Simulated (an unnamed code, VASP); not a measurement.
**SiC: VASP beside the unnamed code**

File INCAR:

```
PREC = Accurate
ENCUT = 520
EDIFF = 1E-7
ISMEAR = 0
SIGMA = 0.01
LREAL = Auto
LASPH = T
NELM = 60
ALGO = Normal
ISIF = 2
LWAVE = F
LCHARG = F
GGA = PE
NBANDS = 86
```

File KPOINTS:

```
regular mesh
0
Gamma
  4 4 2
```

The input POSCAR:

```
SiC
1.0
    3.0941201777     -5.3591733641      0.0000000000
   -6.1882403654      0.0000000058      0.0000000000
    0.0000000000      0.0000000000    -10.1293391947
Si C
16 16
Direct
    0.3333333333      0.1666666667      0.0621558118
    0.8333333333      0.1666666667      0.0621558118
    0.3333333333      0.6666666667      0.0621558118
    0.8333333333      0.6666666667      0.0621558118
    0.1666666667      0.3333333333      0.5621558118
    0.6666666667      0.3333333333      0.5621558118
    0.1666666667      0.8333333333      0.5621558118
    0.6666666667      0.8333333333      0.5621558118
    0.5000000000      0.5000000000      0.3121004438
    1.0000000000      0.5000000000      0.3121004438
    0.5000000000      1.0000000000      0.3121004438
    1.0000000000      1.0000000000      0.3121004438
    0.0000000000      0.0000000000      0.8121004438
    0.5000000000      0.0000000000      0.8121004438
    0.0000000000      0.5000000000      0.8121004438
    0.5000000000      0.5000000000      0.8121004438
    0.3333333333      0.1666666667      0.2501925541
    0.8333333333      0.1666666667      0.2501925541
    0.3333333333      0.6666666667      0.2501925541
    0.8333333333      0.6666666667      0.2501925541
    0.1666666667      0.3333333333      0.7501925541
    0.6666666667      0.3333333333      0.7501925541
    0.1666666667      0.8333333333      0.7501925541
    0.6666666667      0.8333333333      0.7501925541
    0.0000000000      0.0000000000      0.4995521903
    0.5000000000      0.0000000000      0.4995521903
    0.0000000000      0.5000000000      0.4995521903
    0.5000000000      0.5000000000      0.4995521903
    0.5000000000      0.0000000000      0.9995521903
    1.0000000000      0.0000000000      0.9995521903
    0.5000000000      0.5000000000      0.9995521903
    1.0000000000      0.5000000000      0.9995521903
```

Input for the unnamed code:

```yaml
crystal:
  lattice:
    - [3.0941201777, -5.3591733641, 0.0]
    - [-6.1882403654, 5.8e-09, 0.0]
    - [0.0, 0.0, -10.1293391947]
  atoms:
    - { symbol: Si, position: [0.3333333333, 0.1666666667, 0.0621558118] }
    - { symbol: Si, position: [0.8333333333, 0.1666666667, 0.0621558118] }
    - { symbol: Si, position: [0.3333333333, 0.6666666667, 0.0621558118] }
    - { symbol: Si, position: [0.8333333333, 0.6666666667, 0.0621558118] }
    - { symbol: Si, position: [0.1666666667, 0.3333333333, 0.5621558118] }
    - { symbol: Si, position: [0.6666666667, 0.3333333333, 0.5621558118] }
    - { symbol: Si, position: [0.1666666667, 0.8333333333, 0.5621558118] }
    - { symbol: Si, position: [0.6666666667, 0.8333333333, 0.5621558118] }
    - { symbol: Si, position: [0.5, 0.5, 0.3121004438] }
    - { symbol: Si, position: [1.0, 0.5, 0.3121004438] }
    - { symbol: Si, position: [0.5, 1.0, 0.3121004438] }
    - { symbol: Si, position: [1.0, 1.0, 0.3121004438] }
    - { symbol: Si, position: [0.0, 0.0, 0.8121004438] }
    - { symbol: Si, position: [0.5, 0.0, 0.8121004438] }
    - { symbol: Si, position: [0.0, 0.5, 0.8121004438] }
    - { symbol: Si, position: [0.5, 0.5, 0.8121004438] }
    - { symbol: C, position: [0.3333333333, 0.1666666667, 0.2501925541] }
    - { symbol: C, position: [0.8333333333, 0.1666666667, 0.2501925541] }
    - { symbol: C, position: [0.3333333333, 0.6666666667, 0.2501925541] }
    - { symbol: C, position: [0.8333333333, 0.6666666667, 0.2501925541] }
    - { symbol: C, position: [0.1666666667, 0.3333333333, 0.7501925541] }
    - { symbol: C, position: [0.6666666667, 0.3333333333, 0.7501925541] }
    - { symbol: C, position: [0.1666666667, 0.8333333333, 0.7501925541] }
    - { symbol: C, position: [0.6666666667, 0.8333333333, 0.7501925541] }
    - { symbol: C, position: [0.0, 0.0, 0.4995521903] }
    - { symbol: C, position: [0.5, 0.0, 0.4995521903] }
    - { symbol: C, position: [0.0, 0.5, 0.4995521903] }
    - { symbol: C, position: [0.5, 0.5, 0.4995521903] }
    - { symbol: C, position: [0.5, 0.0, 0.9995521903] }
    - { symbol: C, position: [1.0, 0.0, 0.9995521903] }
    - { symbol: C, position: [0.5, 0.5, 0.9995521903] }
    - { symbol: C, position: [1.0, 0.5, 0.9995521903] }
basis:
  ecutwfc: 420
  xc_grid: 2
kpoints:
  mp_grid: { grid: [4, 4, 2], shift: [0.0, 0.0, 0.0] }
hamiltonian:
  xc: pbe
scf:
  occupations: { method: gaussian, width: 0.01 }
output:
  forces: true
  stress: true
  eigenvalues: true
```

Alike in both runs: task single point; functional PBE; k mesh 4 × 4 × 2; occupations gaussian, width 0.01 eV; no spin polarisation.

```csv
,VASP,unnamed code
version,VASP 6.6.1,unnamed code
potentials or method,"VASP PAW PBE potentials, release 64 (Si, C)","scalar-relativistic, plane waves, PAW"
plane-wave cutoff (eV),520,420
valence electrons in the cell,128,128
```

|  | VASP | unnamed code | unnamed code less VASP |
| --- | --- | --- | --- |
| gap on the k mesh at the Fermi level (eV) | 2.22 | 2.22 | +0.001 |
| least direct gap on the mesh (eV) | 2.22 | 2.22 | +0.001 |
| pressure (GPa) | 0.0 | 0.0 | +0.05 |

Run times:

- unnamed code: 3.1 s of wall time on 4 threads of an Intel Xeon Platinum 8488C (Sapphire Rapids), started by `dft run input.yaml --threads 4 --pin off --max-ram 8192MiB --backend cpu --events-out ev --progress --plain --runs-dir out`.

Each run was timed once on a host shared with other jobs, which can slow it. A time includes anything else that the run computed. The unnamed code was a development build.
